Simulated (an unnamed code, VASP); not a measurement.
Si2Mo in VASP and in the unnamed code

```xyz
3
Lattice="-1.5825 1.5825 4.0667 1.5825 -1.5825 4.0667 1.5825 1.5825 -4.0667" Properties=species:S:1:pos:R:3 pbc="T T T"
Si    0.0000    0.0000    2.7255
Si    0.0000    0.0000    5.4078
Mo    0.0000    0.0000    0.0000
```

Alike in both runs: task single point; functional PBE; k mesh 22 × 22 × 22; occupations gaussian, width 0.15 eV; no spin polarisation.

|  | VASP | unnamed code |
| --- | --- | --- |
| version | VASP 6.6.1 | unnamed code |
| potentials or method | VASP PAW PBE potentials, release 64 (Si, Mo_sv) | scalar-relativistic, plane waves, PAW |
| plane-wave cutoff (eV) | 520 | 420 |
| valence electrons in the cell | 22 | 22 |

|  | VASP | unnamed code | unnamed code less VASP |
| --- | --- | --- | --- |
| gap on the k mesh at the Fermi level (eV) | none | none | - |
| pressure (GPa) | -0.2 | -0.3 | -0.17 |
| traceless stress, the component that is largest in VASP (GPa) | -11.32 | -11.30 | +0.017 |
| rms of the force components (eV/Å) | 0.025 | 0.029 | +0.0035 |

Atom by atom the forces differ by 0.004 eV/Å (rms over components). A gap of «none» marks a metal or a gap that the smearing closes. The functional is the same, so the differences come from potentials, cutoffs and numerics.

How long it took:

|  | VASP | unnamed code |
| --- | --- | --- |
| wall time | not given | 22 s |
| run on | 1 core | 1 thread |
| processor | Intel Xeon 6975P-C (Granite Rapids) | Arm Neoverse V2 |
| launch command | `mpirun -np 1 vasp_std > vasp.out` | `dft run input.yaml --threads 1 --pin off --max-ram 2560MiB --backend cpu --events-out ev --progress --plain --runs-dir out` |

Each run was timed once on a shared host, so it is rough. A time includes anything else that the run computed. The unnamed code was a development build.
